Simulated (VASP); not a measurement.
Wanted: the native input for a VASP 6.6.1 run.

| Item | Value |
| --- | --- |
| Task | single point |
| Functional | PBE-based global hybrid with 30 % exact exchange |
| Potentials or basis | VASP PAW PBE potentials, release 64 (Cd, I) |
| Cutoff | 400 eV |
| k mesh | 6 × 6 × 2 |
| Occupations | gaussian, width 0.01 eV |
| Spin | no spin polarisation |
| Dipole correction | no |
| Grid for exact exchange (PRECFOCK) | Normal |
| Share of exact exchange | 0.3 |
| Further INCAR settings | ALGO = Normal; EDIFF = 1e-06; NBANDS = 20 |

CdI2:

```
Cd I
1.0
     4.24701    0.00000    0.00000
    -2.12350    3.67802    0.00000
     0.00000    0.00000    6.89503
Cd I
1 2
Direct
  0.00000 0.00000 0.00000
  0.33333 0.66667 0.24939
  0.66667 0.33333 0.75061
```

The input as run:

POSCAR

```
CdI2
1.0
    4.2470087538      0.0000000000      0.0000000000
   -2.1235043769      3.6780174709      0.0000000000
    0.0000000000      0.0000000000      6.8950250881
Cd I
1 2
Direct
    0.0000000000      0.0000000000      0.0000000000
    0.3333333333      0.6666666667      0.2493934742
    0.6666666667      0.3333333333      0.7506065258
```

INCAR.step1

```
PREC     = Accurate       # precision mode
ENCUT    = 400            # plane-wave cutoff, eV
EDIFF    = 1E-5           # SCF threshold, eV
ISMEAR   = 0              # smearing method
SIGMA    = 0.01           # smearing width, eV
LREAL    = F              # projectors in reciprocal space
LASPH    = T              # aspherical terms in the spheres
NELM     = 120            # most SCF steps
ALGO     = Normal         # electronic algorithm
ISIF     = 2              # what is computed and relaxed
LWAVE    = T              # write WAVECAR
NBANDS   = 20             # bands
GGA      = PE             # functional
GGA_COMPAT= F
```

INCAR.step2

```
PREC     = Accurate       # precision mode
ENCUT    = 400            # plane-wave cutoff, eV
EDIFF    = 1E-6           # SCF threshold, eV
ISMEAR   = 0              # smearing method
SIGMA    = 0.01           # smearing width, eV
LREAL    = F              # projectors in reciprocal space
LASPH    = T              # aspherical terms in the spheres
NELM     = 120            # most SCF steps
ALGO     = Normal         # electronic algorithm
ISIF     = 2              # what is computed and relaxed
LWAVE    = F              # write WAVECAR
LCHARG   = T              # write CHGCAR
GGA      = PE             # functional
LHFCALC  = T              # exact exchange
AEXX     = 0.3            # exact-exchange fraction
PRECFOCK = Normal       
LELF     = T              # ELF
LVHAR    = T            
NBANDS   = 20             # bands
ISTART   = 1            
GGA_COMPAT= F
```

KPOINTS

```
regular mesh
0
Gamma
  6 6 2
```

Potentials or basis: VASP PAW PBE potentials, release 64 (Cd, I).

The run is started by

```console
$ cat potpaw_PBE.64/Cd/POTCAR potpaw_PBE.64/I/POTCAR > POTCAR
$ cp INCAR.step1 INCAR
$ mpirun -np 1 vasp_std > vasp.out
$ cp INCAR.step2 INCAR
$ mpirun -np 1 vasp_std > vasp.out
```

It gave:

| Item | Value |
| --- | --- |
| Pressure | 0.3 GPa |
| Largest force | 0.094 eV/Å |
| Band gap on the k mesh | 4.39 eV (least direct gap 4.66 eV) |

Caveat: the k points lie up to 0.46 Å⁻¹ apart; the PAW data sets were made with another functional, which shifts forces and pressure a little; spin-orbit coupling is left out, which moves the levels of the heavy elements.

Wall time 50 min on 1 thread of Oxide Virtual Turin-like Processor (shared host), peak memory 0.19 GiB.
